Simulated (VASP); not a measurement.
# Hf3MoSeS (an interface model) in VASP: notebook

Runs on Hf3MoSeS (an interface model). Level: PBEsol. Tasks: single point.

Everything below comes from runs of VASP 6.6.1. Logs are shortened: lines on timing, memory, paths and dates and some standing lists are left out, and cuts for length are marked.

**1. The cell of the first run**

The cell holds layers of an interface, 6 atoms: a = 3.203 Å, b = 3.203 Å, c = 25.388 Å, α = 90.00°, β = 90.00°, γ = 120.00°.

**2. Single point, PBEsol**

The input, INCAR:

```
SYSTEM = Hf3MoSeS
PREC = Accurate
ENCUT = 400
EDIFF = 1E-6
ISMEAR = 1
SIGMA = 0.1
LREAL = .FALSE.
LASPH = .TRUE.
NELM = 120
ALGO = Normal
ISIF = 2
LWAVE = .FALSE.
LCHARG = .FALSE.
LDIPOL = .TRUE.
IDIPOL = 3
DIPOL = 0.5 0.5 0.486
GGA = PS
NBANDS = 37
GGA_COMPAT = .FALSE.
NELMDL = -8
```

The input, KPOINTS:

```
Automatic mesh
0
G
  12 12 1
  0 0 0
```

The input, POSCAR:

```
Hf3MoSeS
1.0
    3.2029164583      0.0000000000      0.0000000000
   -1.6014582291      2.7738070191      0.0000000000
    0.0000000000      0.0000000000     25.3884903965
Hf S Mo Se
3 1 1 1
Direct
    0.6666666667      0.3333333333      0.2757154872
    0.3333333333      0.6666666667      0.3667086199
    0.6666666667      0.3333333333      0.4679791398
    0.3333333333      0.6666666667      0.5354543282
    0.6666666667      0.3333333333      0.6008737127
    0.3333333333      0.6666666667      0.6670303461
```

Potentials or basis: VASP PAW PBE potentials, release 64 (Hf_pv, S, Mo_sv, Se).

Command:

```console
$ cat potpaw_PBE.64/Hf_pv/POTCAR potpaw_PBE.64/S/POTCAR potpaw_PBE.64/Mo_sv/POTCAR potpaw_PBE.64/Se/POTCAR > POTCAR
$ mpirun -np 1 vasp_std > vasp.out
```

OUTCAR:

```text
SYSTEM = Hf3MoSeS
   PREC = Accurate
   ENCUT = 400
   EDIFF = 1E-6
   ISMEAR = 1
   LREAL = .FALSE.
   LASPH = .TRUE.
   NELM = 120
   ISIF = 2
   GGA = PS
   NELMDL = -8

 ion  position               nearest neighbor table
   1  0.667  0.333  0.276-   2 2.96   2 2.96   2 2.96
   2  0.333  0.667  0.367-   1 2.96   1 2.96   1 2.96   3 3.17   3 3.17   3 3.17
   3  0.667  0.333  0.468-   4 2.52   4 2.52   4 2.52   2 3.17   2 3.17   2 3.17   5 3.37
   4  0.333  0.667  0.535-   5 2.49   5 2.49   5 2.49   3 2.52   3 2.52   3 2.52
   5  0.667  0.333  0.601-   4 2.49   4 2.49   4 2.49   6 2.50   6 2.50   6 2.50   3 3.37
   6  0.333  0.667  0.667-   5 2.50   5 2.50   5 2.50

  LATTYP: Found a hexagonal cell.
 ALAT       =     3.2029164583
 C/A-ratio  =     7.9266789275

  Lattice vectors:

 A1 = (   3.2029164583,   0.0000000000,   0.0000000000)
 A2 = (  -1.6014582291,   2.7738070191,   0.0000000000)
 A3 = (   0.0000000000,   0.0000000000,  25.3884903965)

Analysis of symmetry for initial positions (statically):
=====================================================================
 Subroutine PRICEL returns:
 Original cell was already a primitive cell.

 Routine SETGRP: Setting up the symmetry group for a
 hexagonal supercell.

 Subroutine GETGRP returns: Found  6 space group operations
 (whereof  6 operations were pure point group operations)
 out of a pool of 24 trial point group operations.

The static configuration has the point symmetry C_3v.

Analysis of symmetry for dynamics (positions and initial velocities):
=====================================================================
 Subroutine PRICEL returns:
 Original cell was already a primitive cell.

 Routine SETGRP: Setting up the symmetry group for a
 hexagonal supercell.

 Subroutine GETGRP returns: Found  6 space group operations
 (whereof  6 operations were pure point group operations)
 out of a pool of 24 trial point group operations.

The dynamic configuration has the point symmetry C_3v.

 Subroutine INISYM returns: Found  6 space group operations
 (whereof  6 operations are pure point group operations),
 and found     1 'primitive' translations

----------------------------------------------------------------------------------------

                                     Primitive cell

  volume of cell :     225.5583

  direct lattice vectors                    reciprocal lattice vectors
     3.202916458  0.000000000  0.000000000     0.312215449  0.180257673  0.000000000
    -1.601458229  2.773807019  0.000000000     0.000000000  0.360515347  0.000000000
     0.000000000  0.000000000 25.388490396     0.000000000  0.000000000  0.039387927

  length of vectors
     3.202916458  3.202916458 25.388490396     0.360515347  0.360515347  0.039387927

  position of ions in fractional coordinates (direct lattice)
     0.666666667  0.333333333  0.275715487
     0.333333333  0.666666667  0.366708620
     0.666666667  0.333333333  0.467979140
     0.333333333  0.666666667  0.535454328
     0.666666667  0.333333333  0.600873713
     0.333333333  0.666666667  0.667030346

  ion indices of the primitive-cell ions
   primitive index   ion index
                 1           1
                 2           2
                 3           3
                 4           4
                 5           5
                 6           6

----------------------------------------------------------------------------------------

 KPOINTS: Automatic mesh

Automatic generation of k-mesh.
 Grid dimensions read from file:
 generate k-points for:   12   12    1

 Generating k-lattice:

  Cartesian coordinates                     Fractional coordinates (reciprocal lattice)
     0.026017954  0.015021473  0.000000000     0.083333333  0.000000000  0.000000000
     0.000000000  0.030042946  0.000000000     0.000000000  0.083333333  0.000000000
     0.000000000  0.000000000  0.039387927     0.000000000  0.000000000  1.000000000

  Length of vectors
     0.030042946  0.030042946  0.039387927

  Shift w.r.t. Gamma in fractional coordinates (k-lattice)
     0.000000000  0.000000000  0.000000000

 Subroutine IBZKPT returns following result:
 ===========================================

 Found     19 irreducible k-points:

 Following reciprocal coordinates:
            Coordinates               Weight
  0.000000  0.000000  0.000000      1.000000
  0.083333  0.000000  0.000000      6.000000
  0.166667  0.000000  0.000000      6.000000
  0.250000 -0.000000  0.000000      6.000000
  0.333333 -0.000000  0.000000      6.000000
  0.416667  0.000000  0.000000      6.000000
[... 11 lines left out ...]
  0.333333  0.250000  0.000000     12.000000
  0.333333  0.333333  0.000000      2.000000
   k-points           NKPTS =     19   k-points in BZ     NKDIM =     19   number of bands    NBANDS=     37
   number of dos      NEDOS =    301   number of ions     NIONS =      6
   total plane-waves  NPLWV =  96768
   dimension x,y,z NGX =    24 NGY =   24 NGZ =  168
   dimension x,y,z NGXF=    48 NGYF=   48 NGZF=  336
   ions per type =               3   1   1   1
   NGX,Y,Z   is equivalent  to a cutoff of  12.46, 12.46, 11.00 a.u.
   NGXF,Y,Z  is equivalent  to a cutoff of  24.91, 24.91, 22.00 a.u.
 SYSTEM =  Hf3MoSeS
   PREC   = accura    normal or accurate (medium, high low for compatibility)
   ISTART =      0    job   : 0-new  1-cont  2-samecut
   ICHARG =      2    charge: 1-file 2-atom 10-const
   ISPIN  =      1    spin polarized calculation?
   LNONCOLLINEAR =      F non collinear calculations
   LSORBIT =      F    spin-orbit coupling
   LASPH  =      T    aspherical Exc in radial PAW
   ENCUT  =  400.0 eV  29.40 Ry    5.42 a.u.   5.22  5.22 41.40*2*pi/ulx,y,z
   NELM   =    120;   NELMIN=  2; NELMDL= -8     # of ELM steps
   EDIFF  = 0.1E-05   stopping-criterion for ELM
   LREAL  =      F    real-space projection
   EDIFFG = 0.1E-04   stopping-criterion for IOM
   NSW    =      0    number of steps for IOM
   IBRION =     -1    ionic relax: 0-MD 1-quasi-New 2-CG
   NFREE  =      0    steps in history (QN), initial steepest desc. (CG)
   ISIF   =      2    stress and relaxation
   ISYM   =      2    0-nonsym 1-usesym 2-fastsym
   POTIM  = 0.5000    time-step for ionic-motion
   TEBEG  =    0.0;   TEEND  =   0.0 temperature during run
   PSTRESS=    0.0 pullay stress
   NELECT =      56.0000    total number of electrons
   NUPDOWN=      -1.0000    fix difference up-down
   EMIN   =  10.00;   EMAX   =-10.00  energy-range for DOS
   EFERMI =   0.00;   METHOD = LEGACY
   ISMEAR =     1;   SIGMA  =   0.10  broadening in eV -4-tet -1-fermi 0-gaus
   EFERMI_NEDOS =   21; number of points for ismear=-14 and -15
   IALGO  =     38    algorithm
   IMIX   =      4    mixing-type and parameters
     AMIX     =   0.40;   BMIX     =  1.00
     AMIX_MAG =   1.60;   BMIX_MAG =  1.00
  volume/ion in A,a.u.               =      37.59       253.69
  Fermi-wavevector in a.u.,A,eV,Ry     =   1.028927  1.944390 14.404365  1.058691
  Thomas-Fermi vector in A             =   2.162949
   LORBIT       =      0    0 simple, 1 ext, 2 COOP (PROOUT), +10 PAW based schemes
   GGA     = PS    functional components
   LHFCALC =     F    Hartree Fock is set to
   AEXX    =    0.0000 exact exchange contribution
   IVDW    =     0    specifies the selected vdW correction
   LEPSILON=     F    determine dielectric tensor
   LRPA    =     F    only Hartree local field effects (RPA)
 non-spin polarized calculation
 Methfessel and Paxton  Order N= 1 SIGMA  =   0.10
  energy-cutoff  :      400.00
  volume of cell :      225.56
 maximum number of plane-waves:      4119
 NGX is ok and might be reduce to    24
   NGX = 11   NGY = 11   NGZ = 83

 dipolmoment           0.000000      0.000000      0.021714 electrons x Angstroem

 number of electron      56.0000008 magnetization

 dipolmoment           0.000000      0.000000     -0.013734 electrons x Angstroem

 Free energy of the ion-electron system (eV)
  ---------------------------------------------------
  ext. energy  EPLUGINS =         0.00000000
  ---------------------------------------------------
  free energy    TOTEN  =       -53.34149526 eV

  energy without entropy =      -53.33728033  energy(sigma->0) =      -53.34009028

 E-fermi :   1.4568     XC(G=0):  -6.4784

 val. band max:        1.4564780543   @ k =   0.3333   0.0833   0.0000
 cond. band min:       1.4604757317   @ k =   0.2500   0.0833   0.0000
 fundamental gap:      0.0039976774
 Fermi energy:         1.4568068433

 k-point     1 :       0.0000    0.0000    0.0000
  band No.  band energies     occupation
      1     -60.2857      2.00000
      2     -34.6023      2.00000
      3     -34.2292      2.00000
      4     -34.2292      2.00000
      5     -29.5025      2.00000
      6     -29.2440      2.00000
[... 29 lines left out ...]
     36       3.2826     -0.00000
     37       3.6829      0.00000

 k-point     2 :       0.0833    0.0000    0.0000
  band No.  band energies     occupation
      1     -60.2834      2.00000
      2     -34.5973      2.00000
      3     -34.2533      2.00000
      4     -34.2346      2.00000
      5     -29.4909      2.00000
      6     -29.2396      2.00000
[... 29 lines left out ...]
     36       3.2930     -0.00000
     37       3.6079      0.00000

 k-point     3 :       0.1667    0.0000    0.0000
  band No.  band energies     occupation
      1     -60.2770      2.00000
      2     -34.5840      2.00000
      3     -34.3186      2.00000
      4     -34.2496      2.00000
      5     -29.4604      2.00000
      6     -29.2292      2.00000
[... 29 lines left out ...]
     36       3.5034      0.00000
     37       3.6497      0.00000
[... 561 lines left out ...]
 k-point    18 :       0.3333    0.2500    0.0000
  band No.  band energies     occupation
      1     -60.2476      2.00000
      2     -34.5226      2.00000
      3     -34.5189      2.00000
      4     -34.4125      2.00000
      5     -29.4077      2.00000
      6     -29.3475      2.00000
[... 29 lines left out ...]
     36       4.7088      0.00000
     37       5.4405      0.00000

 k-point    19 :       0.3333    0.3333    0.0000
  band No.  band energies     occupation
      1     -60.2464      2.00000
      2     -34.5201      2.00000
      3     -34.4916      2.00000
      4     -34.4546      2.00000
      5     -29.3581      2.00000
      6     -29.3400      2.00000
[... 29 lines left out ...]
     36       4.6914      0.00000
     37       5.5526      0.00000

------------------------ aborting loop because EDIFF is reached ----------------------------------------

 vacuum level on the upper side and lower side of the slab       (xc-potential included)        -0.363        -0.105

  FORCE on cell =-STRESS in cart. coord.  units (eV):
  Direction    XX          YY          ZZ          XY          YZ          ZX
  --------------------------------------------------------------------------------------
  -------------------------------------------------------------------------------------
  Total        0.0651445      0.0651445     -0.1497003      0.0000000     -0.0000000      0.0000000
  in kB        0.4627324      0.4627324     -1.0633456      0.0000000     -0.0000000      0.0000000
  external PRESSURE =      -0.0459603 kB  Pullay stress =       0.0000000 kB

 VOLUME and BASIS-vectors are now :
 -----------------------------------------------------------------------------
  energy-cutoff  :      400.00
  volume of cell :      225.56
      direct lattice vectors                 reciprocal lattice vectors
     3.202916458  0.000000000  0.000000000     0.312215449  0.180257673  0.000000000
    -1.601458229  2.773807019  0.000000000     0.000000000  0.360515347  0.000000000
     0.000000000  0.000000000 25.388490396     0.000000000  0.000000000  0.039387927

 POSITION                                       TOTAL-FORCE (eV/Angst)
 -----------------------------------------------------------------------------------
      1.60146      0.92460      7.00000         0.000000     -0.000000      0.035484
     -0.00000      1.84920      9.31018         0.000000     -0.000000     -0.024479
      1.60146      0.92460     11.88128         0.000000     -0.000000      0.001018
     -0.00000      1.84920     13.59438         0.000000     -0.000000     -0.058214
      1.60146      0.92460     15.25528        -0.000000      0.000000      0.012101
     -0.00000      1.84920     16.93489         0.000000     -0.000000      0.034090
 -----------------------------------------------------------------------------------
    total drift:                               -0.000000      0.000000      0.000442

  FREE ENERGIE OF THE ION-ELECTRON SYSTEM (eV)
  ---------------------------------------------------
  free  energy   TOTEN  =       -53.3414952555 eV

  energy  without entropy=      -53.3372803310  energy(sigma->0) =      -53.34009028

 vacuum level on the upper side and lower side of the slab         5.413         5.665
```

It took 8.1 min on 1 thread of Intel Xeon 8481C, shared host; peak memory 0.38 GiB.

Results:

| Quantity | Value |
| --- | --- |
| Free energy | -53.3415 eV |
| Largest force | 0.058 eV/Å |
| Band gap on the k mesh | zero (bands 28 and 29 overlap by 0.67 eV) |

Forces in eV/Å, atoms in the order of the input:
```
Hf   0.000  0.000  0.035
Hf   0.000  0.000 -0.024
Hf   0.000  0.000  0.001
S    0.000  0.000 -0.058
Mo   0.000  0.000  0.012
Se   0.000  0.000  0.034
```

Levels at points of the mesh, in eV from the Fermi level:
```csv
k point,band 24,band 25,band 26,band 27,band 28,band 29,band 30,band 31,band 32,band 33
"(0.00, 0.00, 0.00)",-2.54,-1.22,-0.42,-0.42,0.01,0.67,1.06,1.06,1.44,1.44
"(0.50, 0.00, 0.00)",-2.58,-1.90,-1.45,-0.89,0.37,0.88,1.13,1.28,1.32,1.70
```

Caveat: the PAW data sets were made with another functional, which shifts forces and pressure a little; spin-orbit coupling is left out, which moves the levels of the heavy elements.

[end of part 1 of 2]

The gap in the log of VASP goes by the Fermi energy; the results here count the filled bands.